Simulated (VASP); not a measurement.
Runs of VASP 6.6.1 on Ti. The structure is that of space group Im-3m (No. 229), or close to it. The cells are those of the table. This isn't the form of Ti at room conditions, which is hcp.

```tsv
task	cell	k mesh	smearing	gap on the mesh (eV)	pressure (GPa)
single point	a = 2.842 Å, angles 109.5°, 1 atom	8 × 8 × 8	gaussian 0.1 eV	none	(a)
single point	a = 2.743 Å, angles 109.5°, 1 atom	8 × 8 × 8	gaussian 0.1 eV	none	-0.2
single point	a = 2.749 Å, angles 109.5°, 1 atom	18 × 18 × 18	fermi-dirac 0.1 eV	none	-0.7
relaxation of cell and atoms	relaxed from a = 2.743 Å, angles 109.5°, 1 atom	18 × 18 × 18	gaussian 0.1 eV	none	0.0
single point	a = 2.741 Å, angles 109.5°, 1 atom	18 × 18 × 18	gaussian 0.1 eV	none	-0.2
```

Alike in all rows: level LDA; potentials or basis VASP PAW LDA potentials, release 64 (Ti_sv); no spin polarisation; cutoff (eV) 500.

Q: Fill in the values left out.

A: (a) -11.0.

Caveats: the cell stands under tension (at least some runs).

A gap of «none» marks levels without a gap at the run's occupations.

Wall-clock times: LDA single point (4 runs), 6.3 to 37 s each; LDA cell relaxation, 73 s. They ran on one MPI rank of Intel Xeon (Emerald Rapids) or Intel Xeon 8481C. Launch command: `mpirun -np 1 vasp_std > vasp.out`. The times give a sense of scale, and aren't a controlled comparison. The hosts were shared, so the times are rough.
